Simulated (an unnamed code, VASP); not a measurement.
C: VASP beside the unnamed code

The input INCAR:

```
SYSTEM = C
PREC = Accurate
ENCUT = 520
EDIFF = 1E-7
ISMEAR = 0
SIGMA = 0.15
LREAL = .False.
LASPH = .True.
NELM = 80
ALGO = Normal
ISIF = 2
LWAVE = .False.
LCHARG = .True.
GGA = PS
IVDW = 12
LELF = .True.
LVHAR = .True.
NBANDS = 11
```

The input KPOINTS:

```
regular mesh
0
Gamma
  21 21 12
  0 0 0
```

The input POSCAR:

```
C
1.0
    2.4166153542      0.0000000000      0.0000000000
   -1.2083076771      2.0928502879      0.0000000000
    0.0000000000      0.0000000000      3.4705398879
C
2
Direct
    0.3427300877      0.6854601753      0.0000000000
    0.6572699123      0.3145398247      0.0000000000
```

Input for the unnamed code:

```yaml
crystal:
  lattice:
    - [2.4166153542, 0.0, 0.0]
    - [-1.2083076771, 2.0928502879, 0.0]
    - [0.0, 0.0, 3.4705398879]
  atoms:
    - { symbol: C, position: [0.3427300877, 0.6854601753, 0.0] }
    - { symbol: C, position: [0.6572699123, 0.3145398247, 0.0] }
basis:
  ecutwfc: 520.0
kpoints:
  mp_grid: { grid: [21, 21, 12] }
hamiltonian:
  xc: pbesol
  pseudopotentials: { kind: paw, paw: { folder: soft_1 } }
  dispersion: d3bj
scf:
  occupations: { method: gaussian, width: 0.15 }
output:
  forces: true
  stress: true
  eigenvalues: true
```

Change from the starting cell: mode 6 frozen in at +0.040 Å, equal normal strain along x, y and z -0.0167.

Alike in both runs: task single point; functional PBEsol; dispersion D3(BJ); k mesh 21 × 21 × 12; occupations gaussian, width 0.15 eV; no spin polarisation.

```csv
,VASP,unnamed code
version,VASP 6.6.1,unnamed code
potentials or method,"VASP PAW PBE potentials, release 64 (C)","scalar-relativistic, plane waves, PAW"
plane-wave cutoff (eV),520,520
valence electrons in the cell,8,8
```

VASP gave:

* gap on the k mesh at the Fermi level (eV): none
* pressure (GPa): 19.7
* traceless stress, the component that is largest in VASP (GPa): 23.32
* rms of the force components (eV/Å): 3.122

**Question.** Which values does the unnamed code return?

**Answer.** gap on the k mesh at the Fermi level (eV): none; pressure (GPa): 19.0; traceless stress, the component that is largest in VASP (GPa): 22.73; rms of the force components (eV/Å): 3.116.

VASP's potentials were made for PBE, not for PBEsol, and the unnamed code warns of the same on its side. Atom by atom the forces differ by 0.006 eV/Å (rms over components). A gap of «none» marks a metal or a gap that the smearing closes.

How long it took:

- unnamed code: 20 s of wall time on 1 thread of an Arm Neoverse N1, started by `dft run input.yaml --threads 1 --pin off --max-ram 2048MiB --backend cpu --events-out ev --progress --plain --runs-dir out`.

Each time is that of a single run on a host shared with other jobs, which can slow it. A run may also have computed things that aren't shown. The unnamed code was a development build. These times show the scale of the cost.
